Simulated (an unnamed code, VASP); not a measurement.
**BN in VASP and in the unnamed code**

The input POSCAR:

```
BN
1.0
    0.0000000000      1.7483759774      1.9232135751
    1.7483759774      0.0000000000      1.9232135751
    1.7483759774      1.7483759774      0.0000000000
B N
1 1
Direct
    0.0000000000      0.0000000000      0.0000000000
    0.7500000000      0.7500000000      0.7500000000
```

Contents of INCAR.step1:

```
SYSTEM = BN
ALGO = Normal ; EDIFF = 1E-5
ENCUT = 1460 ; GGA = PE
GGA_COMPAT = .FALSE. ; ISMEAR = 0
LASPH = .TRUE. ; LCHARG = .FALSE.
LREAL = .FALSE. ; LWAVE = .TRUE.
NBANDS = 11 ; NELM = 120
PREC = Accurate ; SIGMA = 0.05
```

Contents of INCAR.step2:

```
SYSTEM = BN
ALGO = Normal ; EDIFF = 1E-6
ENCUT = 1460 ; GGA_COMPAT = .FALSE.
ISIF = 2 ; ISMEAR = 0
ISTART = 1 ; LASPH = .TRUE.
LCHARG = .TRUE. ; LELF = .TRUE.
LMIXTAU = .TRUE. ; LREAL = .FALSE.
LVHAR = .TRUE. ; LWAVE = .FALSE.
METAGGA = R2SCAN ; NBANDS = 11
NELM = 120 ; PREC = Accurate
SIGMA = 0.05
```

The input KPOINTS:

```
k-points
0
G
  12 12 12
  0 0 0
```

Input for the unnamed code:

```yaml
crystal:
  lattice:
    - [0.0, 1.7483759774, 1.9232135751]
    - [1.7483759774, 0.0, 1.9232135751]
    - [1.7483759774, 1.7483759774, 0.0]
  atoms:
    - { symbol: B, position: [0.0, 0.0, 0.0] }
    - { symbol: "N", position: [0.75, 0.75, 0.75] }
basis:
  ecutwfc: 500
kpoints:
  mp_grid: { grid: [12, 12, 12] }
hamiltonian:
  xc: r2scan
scf:
  occupations: { method: gaussian, width: 0.05 }
output:
  forces: true
  stress: true
  eigenvalues: true
```

Alike in both runs: task single point; functional r2SCAN; k mesh 12 × 12 × 12; occupations gaussian, width 0.05 eV; no spin polarisation.

|  | VASP | unnamed code |
| --- | --- | --- |
| version | VASP 6.6.1 | unnamed code |
| potentials or method | VASP PAW PBE potentials, release 64 (B_h, N_h) | scalar-relativistic, plane waves, PAW |
| plane-wave cutoff (eV) | 1460 | 500 |
| valence electrons in the cell | 8 | 8 |

```tsv
	VASP	unnamed code	unnamed code less VASP
gap on the k mesh at the Fermi level (eV)	4.11	4.12	+0.006
least direct gap on the mesh (eV)	8.99	8.99	+0.005
pressure (GPa)	-0.4	0.1	+0.45
traceless stress, the component that is largest in VASP (GPa)	-46.90	-46.81	+0.097
```

VASP's potentials were made for PBE, not for r2SCAN.

Cost of the runs:

|  | VASP | unnamed code |
| --- | --- | --- |
| wall time | not given | 1.7 s |
| run on | 1 core | 1 thread |
| processor | Intel Xeon Platinum 8259CL (Skylake/Cascade Lake) | Intel Xeon 6975P-C (Granite Rapids) |
| launch command | `mpirun -np 1 vasp_std > vasp.out` | `dft run input.yaml --threads 1 --pin off --max-ram 2560MiB --backend cpu --events-out ev --progress --plain --runs-dir out` |

Each time is that of a single run on a shared host, so it is rough. A time includes anything else that the run computed. The unnamed code was a development build. These times show the scale of the cost.
